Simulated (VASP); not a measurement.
Here is a VASP 6.6.1 calculation.

Contents of POSCAR:

```
PtSe2
1.0
    3.7027871645      0.0000000000      0.0000000000
   -1.8513935822      3.2067077492      0.0000000000
    0.0000000000      0.0000000000     30.0620632936
Pt Se
1 2
Direct
    0.0000000000      0.0000000000      0.2993806484
    0.3333333333      0.6666666667      0.3432359925
    0.6666666667      0.3333333333      0.2555253042
```

File INCAR.step1:

```
PREC     = Accurate       # precision mode
ENCUT    = 520            # plane-wave cutoff, eV
EDIFF    = 1E-5           # SCF threshold, eV
ISMEAR   = 0              # smearing method
SIGMA    = 0.01           # smearing width, eV
LREAL    = F              # projectors in reciprocal space
LASPH    = T              # aspherical terms in the spheres
NELM     = 60             # most SCF steps
ALGO     = Normal         # electronic algorithm
ISIF     = 2              # what is computed and relaxed
LWAVE    = T              # write WAVECAR
LCHARG   = F              # write CHGCAR
LDIPOL   = T            
IDIPOL   = 3            
DIPOL    = 0.5 0.5 0.299
GGA      = PE             # functional
NBANDS   = 18             # bands
```

Contents of INCAR.step2:

```
PREC     = Accurate       # precision mode
ENCUT    = 520            # plane-wave cutoff, eV
EDIFF    = 1E-6           # SCF threshold, eV
ISMEAR   = 0              # smearing method
SIGMA    = 0.01           # smearing width, eV
LREAL    = F              # projectors in reciprocal space
LASPH    = T              # aspherical terms in the spheres
NELM     = 60             # most SCF steps
ALGO     = Normal         # electronic algorithm
ISIF     = 2              # what is computed and relaxed
LWAVE    = F              # write WAVECAR
LCHARG   = F              # write CHGCAR
LDIPOL   = T            
IDIPOL   = 3            
DIPOL    = 0.5 0.5 0.299
GGA      = PE             # functional
LHFCALC  = T              # exact exchange
HFSCREEN = 0.2079         # screening, 1/A
PRECFOCK = Normal       
ISTART   = 1            
NBANDS   = 18             # bands
```

Contents of KPOINTS:

```
Automatic mesh
0
Gamma
  6 6 1
```

Potentials or basis: VASP PAW PBE potentials, release 64 (Pt, Se).

Run with:

```bash
$ cat potpaw_PBE.64/Pt/POTCAR potpaw_PBE.64/Se/POTCAR > POTCAR
$ cp INCAR.step1 INCAR
$ mpirun -np 1 vasp_std > vasp.out
$ cp INCAR.step2 INCAR
$ mpirun -np 1 vasp_std > vasp.out
```

Estimate the largest force.

0.289 eV/Å.

Estimate the band gap on the k mesh.

2.20 eV (least direct gap 2.37 eV).

Forces on the atoms (eV/Å):
```
Pt   0.000  0.000  0.000
Se   0.000  0.000 -0.289
Se   0.000  0.000  0.289
```

Caveat: the PAW data sets were made with another functional, which shifts forces and pressure a little; spin-orbit coupling is left out, which moves the levels of the heavy elements.

Timing: the HSE06 single point behind this (3 atoms in its input) needed 59 min (wall time) on one MPI rank of AMD EPYC 7R43 (Zen 3). The host was shared, so the time is rough.
